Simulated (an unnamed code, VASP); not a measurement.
TiGe4: VASP beside the unnamed code

```xyz
5
Lattice="2.3241 -2.5172 0.0000 2.3241 2.5172 0.0000 0.0000 0.0000 7.5009" Properties=species:S:1:pos:R:3 pbc="T T T"
Ti    0.0000    0.0000    3.7505
Ge    0.0000    0.0000    0.0000
Ge    2.3241    0.0000    2.6813
Ge    2.3241    0.0000    4.8197
Ge    2.3241    0.0000    0.0000
```

Alike in both runs: task relaxation of cell and atoms; functional PBE; k mesh 6 × 6 × 2; occupations gaussian, width 0.1 eV; no spin polarisation.

```csv
,VASP,unnamed code
version,VASP 6.6.1,unnamed code
potentials or method,"VASP PAW PBE potentials, release 64 (Ti_sv, Ge_d)","scalar-relativistic, plane waves, PAW"
plane-wave cutoff (eV),600,420
valence electrons in the cell,68,68
```

The unnamed code gave:

- gap on the k mesh at the Fermi level, each at its own relaxed structure (eV): none
- relaxed volume (Å³/atom): 19.34
- relaxed length of the cell vector where the two differ most in proportion (Å): 7.782

**Question.** What did VASP give for the same quantities?

**Answer.** gap on the k mesh at the Fermi level, each at its own relaxed structure (eV): none; relaxed volume (Å³/atom): 19.39; relaxed length of the cell vector where the two differ most in proportion (Å): 7.792.

A gap of «none» marks a metal or a gap that the smearing closes.

The k mesh is coarse, so the values compare programs but aren't converged.

Run times:

|  | VASP | unnamed code |
| --- | --- | --- |
| wall time | not given | 83 s |
| run on | 1 core | 1 thread |
| processor | Intel Xeon 6975P-C (Granite Rapids) | Intel Xeon at 2.5 GHz (Skylake/Cascade Lake) |
| launch command | `mpirun -np 1 vasp_std > vasp.out` | `dft run input.yaml --threads 1 --pin off --max-ram 2560MiB --backend cpu --events-out ev --progress --plain --runs-dir out` |

Each time is that of a single run on a host shared with other jobs, which can slow it. The unnamed code's time covers its whole relaxation, of 6 steps. The unnamed code was a development build.
